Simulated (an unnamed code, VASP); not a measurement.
# One calculation of KRe3, two programs

```
K Re
1.0
     3.10767    0.00000    0.00000
     0.00000    3.10767    0.00000
     0.00000    0.00000    8.72560
K Re
1 3
Direct
  0.00000 0.00000 0.50000
  0.50000 0.50000 0.16232
  0.50000 0.50000 0.83768
  0.00000 0.00000 0.00000
```

Alike in both runs: functional PBE; k mesh 6 × 6 × 2; occupations gaussian, width 0.1 eV; no spin polarisation.

The unnamed code relaxed the structure, and its values are those at the end. VASP's run is a single point on that final structure, the one shown.

|  | VASP | unnamed code |
| --- | --- | --- |
| version | VASP 6.6.1 | unnamed code |
| potentials or method | VASP PAW PBE potentials, release 64 (K_sv, Re) | scalar-relativistic, plane waves, PAW |
| plane-wave cutoff (eV) | 520 | 420 |
| valence electrons in the cell | 30 | 54 |

VASP gave:

| Item | Value |
| --- | --- |
| gap on the k mesh at the Fermi level (eV) | none |
| pressure (GPa) | -0.5 |
| rms of the force components (eV/Å) | 0.029 |

Question: Which values does the unnamed code return?

Answer: gap on the k mesh at the Fermi level (eV): none; pressure (GPa): -0.1; rms of the force components (eV/Å): 0.001.

A gap of «none» marks a metal or a gap that the smearing closes. VASP's potentials hold 30 valence electrons a cell and the unnamed code's 54, so a difference there can come from the potentials and not from the codes.

The k mesh is coarse, so the values compare programs but aren't converged. Neither program's run includes spin-orbit coupling.

Run times:

|  | unnamed code | VASP |
| --- | --- | --- |
| wall time | 6.6 s | not given |
| run on | 1 thread | 1 core |
| processor | Intel Xeon Platinum 8488C (Sapphire Rapids) | AMD EPYC 9R45 (Zen 5) |
| launch command | `dft run input.yaml --threads 1 --pin off --max-ram 2560MiB --backend cpu --events-out ev --progress --plain --runs-dir out` | `mpirun -np 1 vasp_std > vasp.out` |

Each time is that of a single run on a host shared with other jobs, which can slow it. The unnamed code's time covers its whole relaxation, of 4 steps. The unnamed code was a development build.
